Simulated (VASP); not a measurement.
A run of VASP 6.6.1:

INCAR

```
  PREC = Accurate
  ENCUT = 500
  EDIFF = 1E-6
  ISMEAR = 1
  SIGMA = 0.05
  LREAL = F
  LASPH = T
  NELM = 120
  ALGO = Normal
  ISIF = 2
  LWAVE = F
  LCHARG = T
  LELF = T
  LVHAR = T
  NBANDS = 25
  GGA_COMPAT = F
```

The input KPOINTS:

```
Automatic mesh
0
Gamma
  6 6 8
```

Contents of POSCAR:

```
Hg
1.0
    5.4666960000      0.0000000000      0.0000000000
   -2.7333480000      4.7342980000      0.0000000000
    0.0000000000      0.0000000000      3.1852180000
Hg
3
Direct
    0.3333333333      0.6666666667      0.5000000000
    0.6666666667      0.3333333333      0.5000000000
    0.0000000000      0.0000000000      0.0000000000
```

Potentials or basis: VASP PAW LDA potentials, release 64 (Hg).

Launch:

```console
$ cat potpaw_LDA.64/Hg/POTCAR > POTCAR
$ mpirun -np 1 vasp_std > vasp.out
```

Hardware: 1 thread of Intel Xeon 8481C (shared host).

Q: How long does it take, and how much memory?

A: Run time: 50 s on 1 thread of Intel Xeon 8481C, on a shared host, peak memory 0.18 GiB. Counts: scf iterations 11, k points 35.
